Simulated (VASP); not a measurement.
The system is KCl.

```
CELL_PARAMETERS angstrom
3.77117 0.00000 0.00000
0.00000 3.77117 0.00000
0.00000 0.00000 3.77117
ATOMIC_POSITIONS crystal
K 0.00000 0.00000 0.00000
Cl 0.50000 0.50000 0.50000
```

Base run:

| Property | Result |
| --- | --- |
| Program | VASP 6.6.1 |
| Functional | r2SCAN |
| Potentials or basis | VASP PAW PBE potentials, release 64 (K_sv, Cl) |
| Cutoff | 550 eV |
| k mesh | 4 × 4 × 4 |
| Occupations | gaussian, width 0.01 eV |
| Spin | no spin polarisation |

Its results: band gap on the k mesh 5.81 eV (least direct gap 6.02 eV); pressure 0.0 GPa.

Task: After a change of settings the same cell gave: band gap on the k mesh 5.71 eV (least direct gap 5.93 eV); pressure 1.4 GPa. Which change was it?
A. functional from r2SCAN to PBE; cutoff from 550 eV to 500 eV
B. functional from r2SCAN to PBE; cutoff from 550 eV to 500 eV; k mesh from 4 × 4 × 4 to 8 × 8 × 8
C. k mesh from 4 × 4 × 4 to 2 × 2 × 2

Result: C.

Caveats: some runs use coarse meshes; the structure was generated, so it needn't be the stable form of KCl; the PAW data sets were made with another functional, which shifts forces and pressure a little.

Wall time of the runs with 2 atoms in the input: PBE single point (2 runs), 9.9 to 34 s each; r2SCAN single point (2 runs), 31 to 70 s each. They ran on one MPI rank of AMD EPYC 7R43 (Zen 3). Launch command: `mpirun -np 1 vasp_std > vasp.out`. Each time covers all that its run computed. The hosts were shared with other jobs, which can slow a run.
